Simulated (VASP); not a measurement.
Wanted: the native input for a VASP 6.6.1 run.

* Task: relaxation of cell and atoms
* Functional: PBE
* Potentials or basis: VASP PAW PBE potentials, release 64 (Sb, Ru_pv)
* Cutoff: 600 eV
* k mesh: 4 × 4 × 4
* Occupations: gaussian, width 0.1 eV
* Spin: no spin polarisation
* Dipole correction: no
* Further INCAR settings: ALGO = Fast; EDIFF = 1e-06; IBRION = 2; EDIFFG = -0.04; NSW = 90; ISIF = 3

The structure of SbRu2 lies in POSCAR:

```
SbRu2
1.0
    0.0000000000      3.8351913800      3.8351913800
    3.8351913800      0.0000000000      3.8351913800
    3.8351913800      3.8351913800      0.0000000000
Sb Ru
2 4
Direct
    0.5000000000      0.5000000000      0.5000000000
    0.7500000000      0.7500000000      0.7500000000
    0.1250000000      0.1250000000      0.1250000000
    0.6250000000      0.1250000000      0.1250000000
    0.1250000000      0.1250000000      0.6250000000
    0.1250000000      0.6250000000      0.1250000000
```

The cell was generated, and may not be a known phase.

The input as run:

INCAR

```
SYSTEM = SbRu2
PREC = Accurate ; ENCUT = 600
EDIFF = 1E-6 ; ISMEAR = 0
SIGMA = 0.1 ; LREAL = .False.
LASPH = .True. ; NELM = 100
ALGO = Fast ; ISIF = 3
LWAVE = .False. ; LCHARG = .False.
GGA = PE ; IBRION = 2
NSW = 90 ; EDIFFG = -0.04
```

KPOINTS

```
Automatic mesh
0
Gamma
  4 4 4
  0 0 0
```

Potentials or basis: VASP PAW PBE potentials, release 64 (Sb, Ru_pv).

Command:

```console
$ cat potpaw_PBE.64/Sb/POTCAR potpaw_PBE.64/Ru_pv/POTCAR > POTCAR
$ mpirun -np 1 vasp_std > vasp.out
```

Results of the run:

```json
{
  "Relaxed volume": "17.22 Å³/atom",
  "Relaxed cell": "a = 5.267 Å, b = 5.267 Å, c = 5.267 Å, α = 60.00°, β = 60.00°, γ = 60.00°",
  "Space group after relaxing (to 0.1 Å)": "Fd-3m (No. 227)",
  "Energy gained by relaxing": "68.4 meV/atom",
  "Ionic steps": "4",
  "Pressure after relaxing": "-0.1 GPa",
  "Band gap on the k mesh": "zero (bands 33 and 34 overlap by 0.47 eV)"
}
```

Caveat: spin-orbit coupling is left out, which moves the levels of the heavy elements.

Run time: 3.3 min on 1 thread of Intel(R) Xeon(R) Platinum 8488C (Sapphire Rapids) (shared host), peak memory 0.34 GiB.
